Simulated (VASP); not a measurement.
# AlIn3Sb2N2 (Pmn2_1) in VASP: single point with PBE

Aim: the single point of AlIn3Sb2N2 with PBE.

Everything below comes from runs of VASP 6.6.1. Logs are shortened: lines on timing, memory, paths and dates and some standing lists are left out, and cuts for length are marked.

## Step 1: The cell of the first run

The structure is orthorhombic, space group Pmn2_1 (No. 31). Conventional cell: a = 7.043 Å, b = 7.387 Å, c = 6.890 Å, α = 90.00°, β = 90.00°, γ = 90.00°. Al (site symmetry m) has 2 N at 1.89 Å within 2.5 Å. In (site symmetry 1) has 2 N at 2.24 to 2.26 Å and 2 Sb at 2.90 to 2.94 Å within 3.0 Å. In (site symmetry m) has 2 N at 2.24 Å and 2 Sb at 2.83 to 2.87 Å within 3.0 Å. Sb (site symmetry m) has 1 Al at 2.77 Å and 3 In at 2.87 to 2.90 Å and 2 Sb at 3.54 Å within 3.6 Å. Sb (site symmetry m) has 1 Al at 2.77 Å and 3 In at 2.83 to 2.94 Å and 2 Sb at 3.54 Å within 3.6 Å. Within 2.5 Å of N (site symmetry 1) lie 1 Al at 1.89 Å and 3 In at 2.24 to 2.26 Å.

## Step 2: Single point, PBE

The input, INCAR:

```
SYSTEM = AlIn3Sb2N2
ALGO = Normal
EDIFF = 1E-6
ENCUT = 520
GGA = PE
ISIF = 2
ISMEAR = 0
LASPH = .TRUE.
LCHARG = .FALSE.
LREAL = Auto
LWAVE = .FALSE.
NBANDS = 76
NELM = 100
PREC = Accurate
SIGMA = 0.15
```

The input, KPOINTS:

```
k-points
0
G
  2 2 2
  0 0 0
```

The input, POSCAR:

```
AlIn3Sb2N2
1.0
    7.0425794761      0.0000000000      0.0000000000
    0.0000000000      7.3874416473      0.0000000000
    0.0000000000      0.0000000000      6.8901386043
Al In Sb N
2 6 4 4
Direct
    0.0000000000      0.7511056914     -0.0519011789
    0.5000000000      0.2488943086      0.4480988211
    0.7458384132      0.6184902598      0.5592098664
    0.2541615868      0.6184902598      0.5592098664
    0.5000000000      0.7847905838     -0.0333910554
    0.0000000000      0.2152094162      0.4666089446
    0.2458384132      0.3815097402      0.0592098664
    0.7541615868      0.3815097402      0.0592098664
    0.0000000000      0.8468674890      0.3362417234
    0.5000000000      0.8824218585      0.3636033635
    0.5000000000      0.1531325110      0.8362417234
    0.0000000000      0.1175781415      0.8636033635
    0.2330251213      0.6388615315      0.8835137073
    0.7669748787      0.6388615315      0.8835137073
    0.7330251213      0.3611384685      0.3835137073
    0.2669748787      0.3611384685      0.3835137073
```

Potentials or basis: VASP PAW PBE potentials, release 64 (Al, In_d, Sb, N).

The run is started by

```sh
cat potpaw_PBE.64/Al/POTCAR potpaw_PBE.64/In_d/POTCAR potpaw_PBE.64/Sb/POTCAR potpaw_PBE.64/N/POTCAR > POTCAR
mpirun -np 1 vasp_std > vasp.out
```

OUTCAR:

```text
SYSTEM = AlIn3Sb2N2
   EDIFF = 1E-6
   ENCUT = 520
   GGA = PE
   ISIF = 2
   ISMEAR = 0
   LASPH = .TRUE.
   LREAL = Auto
   NELM = 100
   PREC = Accurate

 ion  position               nearest neighbor table
   1  0.000  0.751  0.948-  13 1.89  14 1.89   9 2.77  12 2.77   7 3.32   8 3.32   3 3.37   4 3.37
                             5 3.53   5 3.53
   2  0.500  0.249  0.448-  15 1.89  16 1.89  11 2.77  10 2.77   3 3.32   4 3.32   7 3.37   8 3.37
                             6 3.53   6 3.53
   3  0.746  0.618  0.559-  14 2.24  15 2.26   9 2.90  10 2.94   2 3.32   1 3.37   4 3.46   5 3.52
                             6 3.53   4 3.58   8 3.86   8 3.86
   4  0.254  0.618  0.559-  13 2.24  16 2.26   9 2.90  10 2.94   2 3.32   1 3.37   3 3.46   5 3.52
                             6 3.53   3 3.58   7 3.86   7 3.86
   5  0.500  0.785  0.967-  13 2.24  14 2.24  10 2.83  11 2.87   3 3.52   4 3.52   1 3.53   1 3.53
                             8 3.53   7 3.53
   6  0.000  0.215  0.467-  15 2.24  16 2.24  12 2.83   9 2.87   7 3.52   8 3.52   2 3.53   2 3.53
                             4 3.53   3 3.53
   7  0.246  0.382  0.059-  16 2.24  13 2.26  11 2.90  12 2.94   1 3.32   2 3.37   8 3.46   6 3.52
                             5 3.53   8 3.58   4 3.86   4 3.86
   8  0.754  0.382  0.059-  15 2.24  14 2.26  11 2.90  12 2.94   1 3.32   2 3.37   7 3.46   6 3.52
                             5 3.53   7 3.58   3 3.86   3 3.86
   9  0.000  0.847  0.336-   1 2.77   6 2.87   4 2.90   3 2.90  10 3.54  10 3.54
  10  0.500  0.882  0.364-   2 2.77   5 2.83   4 2.94   3 2.94   9 3.54   9 3.54
  11  0.500  0.153  0.836-   2 2.77   5 2.87   7 2.90   8 2.90  12 3.54  12 3.54
  12  0.000  0.118  0.864-   1 2.77   6 2.83   7 2.94   8 2.94  11 3.54  11 3.54
  13  0.233  0.639  0.884-   1 1.89   5 2.24   4 2.24   7 2.26
  14  0.767  0.639  0.884-   1 1.89   5 2.24   3 2.24   8 2.26
  15  0.733  0.361  0.384-   2 1.89   6 2.24   8 2.24   3 2.26
  16  0.267  0.361  0.384-   2 1.89   6 2.24   7 2.24   4 2.26

  LATTYP: Found a simple orthorhombic cell.
 ALAT       =     6.8901386043
 B/A-ratio  =     1.0221245000
 C/A-ratio  =     1.0721760579

  Lattice vectors:

 A1 = (   0.0000000000,   0.0000000000,   6.8901386043)
 A2 = (   7.0425794761,   0.0000000000,   0.0000000000)
 A3 = (   0.0000000000,   7.3874416473,   0.0000000000)

Analysis of symmetry for initial positions (statically):
=====================================================================
 Subroutine PRICEL returns:
 Original cell was already a primitive cell.

 Routine SETGRP: Setting up the symmetry group for a
 simple orthorhombic supercell.

 Subroutine GETGRP returns: Found  4 space group operations
 (whereof  2 operations were pure point group operations)
 out of a pool of  8 trial point group operations.

The static configuration has the point symmetry C_1h.
 The point group associated with its full space group is C_2v.

Analysis of symmetry for dynamics (positions and initial velocities):
=====================================================================
 Subroutine PRICEL returns:
 Original cell was already a primitive cell.

 Routine SETGRP: Setting up the symmetry group for a
 simple orthorhombic supercell.

 Subroutine GETGRP returns: Found  4 space group operations
 (whereof  2 operations were pure point group operations)
 out of a pool of  8 trial point group operations.

The dynamic configuration has the point symmetry C_1h.
 The point group associated with its full space group is C_2v.

 Subroutine INISYM returns: Found  4 space group operations
 (whereof  2 operations are pure point group operations),
 and found     1 'primitive' translations

----------------------------------------------------------------------------------------

                                     Primitive cell

  volume of cell :     358.4708

  direct lattice vectors                    reciprocal lattice vectors
     7.042579476  0.000000000  0.000000000     0.141993428  0.000000000  0.000000000
     0.000000000  7.387441647  0.000000000     0.000000000  0.135364859  0.000000000
     0.000000000  0.000000000  6.890138604     0.000000000  0.000000000  0.145134961

  length of vectors
     7.042579476  7.387441647  6.890138604     0.141993428  0.135364859  0.145134961

  position of ions in fractional coordinates (direct lattice)
     0.000000000  0.751105691  0.948098821
     0.500000000  0.248894309  0.448098821
     0.745838413  0.618490260  0.559209866
     0.254161587  0.618490260  0.559209866
     0.500000000  0.784790584  0.966608945
     0.000000000  0.215209416  0.466608945
[... 8 lines left out ...]
     0.733025121  0.361138469  0.383513707
     0.266974879  0.361138469  0.383513707

  ion indices of the primitive-cell ions
   primitive index   ion index
                 1           1
                 2           2
                 3           3
                 4           4
                 5           5
                 6           6
[... 8 lines left out ...]
                15          15
                16          16

----------------------------------------------------------------------------------------

 KPOINTS: k-points

Automatic generation of k-mesh.
 Grid dimensions read from file:
 generate k-points for:    2    2    2

 Generating k-lattice:

  Cartesian coordinates                     Fractional coordinates (reciprocal lattice)
     0.070996714  0.000000000  0.000000000     0.500000000  0.000000000  0.000000000
     0.000000000  0.067682430  0.000000000     0.000000000  0.500000000  0.000000000
     0.000000000  0.000000000  0.072567481     0.000000000  0.000000000  0.500000000

  Length of vectors
     0.070996714  0.067682430  0.072567481

  Shift w.r.t. Gamma in fractional coordinates (k-lattice)
     0.000000000  0.000000000  0.000000000

 Subroutine IBZKPT returns following result:
 ===========================================

 Found      8 irreducible k-points:

 Following reciprocal coordinates:
            Coordinates               Weight
  0.000000  0.000000  0.000000      1.000000
  0.500000  0.000000  0.000000      1.000000
  0.000000  0.500000  0.000000      1.000000
  0.500000  0.500000  0.000000      1.000000
  0.000000  0.000000  0.500000      1.000000
  0.500000  0.000000  0.500000      1.000000
  0.000000  0.500000  0.500000      1.000000
  0.500000  0.500000  0.500000      1.000000
   k-points           NKPTS =      8   k-points in BZ     NKDIM =      8   number of bands    NBANDS=     76
   number of dos      NEDOS =    301   number of ions     NIONS =     16
   total plane-waves  NPLWV = 163296
   dimension x,y,z NGX =    54 NGY =   56 NGZ =   54
   dimension x,y,z NGXF=   108 NGYF=  112 NGZF=  108
   ions per type =               2   6   4   4
   NGX,Y,Z   is equivalent  to a cutoff of  12.75, 12.60, 13.03 a.u.
   NGXF,Y,Z  is equivalent  to a cutoff of  25.49, 25.20, 26.06 a.u.
 SYSTEM =  AlIn3Sb2N2
   PREC   = accura    normal or accurate (medium, high low for compatibility)
   ISTART =      0    job   : 0-new  1-cont  2-samecut
   ICHARG =      2    charge: 1-file 2-atom 10-const
   ISPIN  =      1    spin polarized calculation?
   LNONCOLLINEAR =      F non collinear calculations
   LSORBIT =      F    spin-orbit coupling
   LASPH  =      T    aspherical Exc in radial PAW
   ENCUT  =  520.0 eV  38.22 Ry    6.18 a.u.  13.09 13.74 12.81*2*pi/ulx,y,z
   NELM   =    100;   NELMIN=  2; NELMDL= -5     # of ELM steps
   EDIFF  = 0.1E-05   stopping-criterion for ELM
   LREAL  =      T    real-space projection
   EDIFFG = 0.1E-04   stopping-criterion for IOM
   NSW    =      0    number of steps for IOM
   IBRION =     -1    ionic relax: 0-MD 1-quasi-New 2-CG
   NFREE  =      0    steps in history (QN), initial steepest desc. (CG)
   ISIF   =      2    stress and relaxation
   ISYM   =      2    0-nonsym 1-usesym 2-fastsym
   POTIM  = 0.5000    time-step for ionic-motion
   TEBEG  =    0.0;   TEEND  =   0.0 temperature during run
   PSTRESS=    0.0 pullay stress
   NELECT =     124.0000    total number of electrons
   NUPDOWN=      -1.0000    fix difference up-down
   EMIN   =  10.00;   EMAX   =-10.00  energy-range for DOS
   EFERMI =   0.00;   METHOD = LEGACY
   ISMEAR =     0;   SIGMA  =   0.15  broadening in eV -4-tet -1-fermi 0-gaus
   EFERMI_NEDOS =   21; number of points for ismear=-14 and -15
   IALGO  =     38    algorithm
   IMIX   =      4    mixing-type and parameters
     AMIX     =   0.40;   BMIX     =  1.00
     AMIX_MAG =   1.60;   BMIX_MAG =  1.00
  volume/ion in A,a.u.               =      22.40       151.19
  Fermi-wavevector in a.u.,A,eV,Ry     =   1.149205  2.171682 17.968832  1.320672
  Thomas-Fermi vector in A             =   2.285876
   LORBIT       =      0    0 simple, 1 ext, 2 COOP (PROOUT), +10 PAW based schemes
   GGA     = PE    functional components
   LHFCALC =     F    Hartree Fock is set to
   AEXX    =    0.0000 exact exchange contribution
   IVDW    =     0    specifies the selected vdW correction
   LEPSILON=     F    determine dielectric tensor
   LRPA    =     F    only Hartree local field effects (RPA)
 non-spin polarized calculation
 Gauss-broadening in eV      SIGMA  =   0.15
  energy-cutoff  :      520.00
  volume of cell :      358.47
 maximum number of plane-waves:      9682
 NGX is ok and might be reduce to    54

 number of electron     124.0000024 magnetization

 Free energy of the ion-electron system (eV)
  ---------------------------------------------------
  ext. energy  EPLUGINS =         0.00000000
  ---------------------------------------------------
  free energy    TOTEN  =       -72.94833207 eV

  energy without entropy =      -72.92174219  energy(sigma->0) =      -72.93503713

 E-fermi :   6.8579     XC(G=0):  -9.7239

 val. band max:        6.7905021846   @ k =   0.0000   0.5000   0.0000
 cond. band min:       6.8878985096   @ k =   0.0000   0.0000   0.0000
 fundamental gap:      0.0973963251
 Fermi energy:         6.8578896103

 k-point     1 :       0.0000    0.0000    0.0000
  band No.  band energies     occupation
      1      -9.2361      2.00000
      2      -9.1347      2.00000
      3      -9.1276      2.00000
      4      -9.0372      2.00000
      5      -8.2836      2.00000
      6      -8.2813      2.00000
[... 66 lines left out ...]
     73      10.0249      0.00000
     74      10.6822      0.00000
[... 537 lines left out ...]
     73       9.5021      0.00000
     74       9.5021      0.00000
 [bands above 74 left out]

------------------------ aborting loop because EDIFF is reached ----------------------------------------

  FORCE on cell =-STRESS in cart. coord.  units (eV):
  Direction    XX          YY          ZZ          XY          YZ          ZX
  --------------------------------------------------------------------------------------
  -------------------------------------------------------------------------------------
  Total       -0.1689312      1.0458030      1.0874200      0.0000000      0.0000000      0.0000000
  in kB       -0.7550343      4.6741937      4.8601998      0.0000000      0.0000000      0.0000000
  external PRESSURE =       2.9264531 kB  Pullay stress =       0.0000000 kB

 VOLUME and BASIS-vectors are now :
 -----------------------------------------------------------------------------
  energy-cutoff  :      520.00
  volume of cell :      358.47
      direct lattice vectors                 reciprocal lattice vectors
     7.042579476  0.000000000  0.000000000     0.141993428  0.000000000  0.000000000
     0.000000000  7.387441647  0.000000000     0.000000000  0.135364859  0.000000000
     0.000000000  0.000000000  6.890138604     0.000000000  0.000000000  0.145134961

 POSITION                                       TOTAL-FORCE (eV/Angst)
 -----------------------------------------------------------------------------------
      0.00000      5.54875      6.53253         0.000000     -0.027276     -0.018944
      3.52129      1.83869      3.08746         0.000000      0.027276     -0.018944
      5.25263      4.56906      3.85303         0.006442      0.011437      0.003505
      1.78995      4.56906      3.85303        -0.006442      0.011437      0.003505
      3.52129      5.79759      6.66007         0.000000     -0.005176     -0.022139
      0.00000      1.58985      3.21500         0.000000      0.005176     -0.022139
[... 8 lines left out ...]
      5.16239      2.66789      2.64246        -0.028395     -0.003014      0.004854
      1.88019      2.66789      2.64246         0.028395     -0.003014      0.004854
 -----------------------------------------------------------------------------------
    total drift:                                0.000000     -0.000000     -0.017137

  FREE ENERGIE OF THE ION-ELECTRON SYSTEM (eV)
  ---------------------------------------------------
  free  energy   TOTEN  =       -72.9483320669 eV

  energy  without entropy=      -72.9217421857  energy(sigma->0) =      -72.93503713
```

Wall time 7.4 min (1 thread of Intel Xeon 8259CL, shared host); peak memory 0.48 GiB.

Results:

| Property | Result |
| --- | --- |
| Free energy | -72.9483 eV |
| Pressure | 0.3 GPa |
| Largest force | 0.033 eV/Å |
| Band gap on the k mesh | zero (bands 62 and 63 overlap by 0.62 eV) |

Forces on the atoms (eV/Å):
```
Al   0.000 -0.027 -0.019
Al   0.000  0.027 -0.019
In   0.006  0.011  0.004
In  -0.006  0.011  0.004
In   0.000 -0.005 -0.022
In   0.000  0.005 -0.022
In   0.006 -0.011  0.004
In  -0.006 -0.011  0.004
Sb   0.000  0.002  0.019
Sb   0.000 -0.003  0.006
Sb   0.000 -0.002  0.019
Sb   0.000  0.003  0.006
N   -0.028  0.003  0.005
N    0.028  0.003  0.005
N   -0.028 -0.003  0.005
N    0.028 -0.003  0.005
```

Caveat: the k points lie up to 0.46 Å⁻¹ apart, too coarse for converged energies and pressures of a metal; semilocal functionals underestimate gaps, and a narrow one can read as zero; spin-orbit coupling is left out, which moves the levels of the heavy elements.

The gap in the log of VASP goes by the Fermi energy; the results here count the filled bands.